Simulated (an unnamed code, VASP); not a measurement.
**Mg: VASP beside the unnamed code**

```
Mg
1.0
     5.28426    0.00000    0.00000
    -2.64213    4.57630    0.00000
     0.00000    0.00000    5.08968
Mg
4
Direct
  0.66097 0.00000 0.00000
  0.33903 0.33903 0.00000
  0.00000 0.66097 0.00000
  0.00000 0.00000 0.50000
```

Alike in both runs: functional PBE; k mesh 6 × 6 × 8; occupations gaussian, width 0.1 eV; no spin polarisation.

The unnamed code relaxed the structure, and its values are those at the end. VASP's run is a single point on that final structure, the one shown.

|  | VASP | unnamed code |
| --- | --- | --- |
| version | VASP 6.6.1 | unnamed code |
| potentials or method | VASP PAW PBE potentials, release 64 (Mg), cutoff 520 eV | scalar-relativistic, plane waves, PAW |
| valence electrons in the cell | 8 | 40 |

VASP gave:

| Item | Value |
| --- | --- |
| gap on the k mesh at the Fermi level (eV) | none |
| pressure (GPa) | -0.1 |

Problem. What did the unnamed code give for the same quantities?

Solution. gap on the k mesh at the Fermi level (eV): none; pressure (GPa): 0.0.

A gap of «none» marks a metal or a gap that the smearing closes. VASP's potentials hold 8 valence electrons a cell and the unnamed code's 40, so a difference there can come from the potentials and not from the codes.

Time and hardware:

|  | VASP | unnamed code |
| --- | --- | --- |
| wall time | not given | 20 s |
| run on | 1 core | 2 threads |
| processor | Intel Xeon 6975P-C | Intel Xeon Platinum 8488C (Sapphire Rapids) |
| launch command | `mpirun -np 1 vasp_std > vasp.out` | `dft run input.yaml --threads 2 --pin off --max-ram 5120MiB --backend cpu --events-out ev --progress --plain --runs-dir out` |

Each run was timed once on a shared host, so it is rough. The unnamed code's time covers its whole relaxation, of 8 steps. The unnamed code was a development build. These times show the scale of the cost.
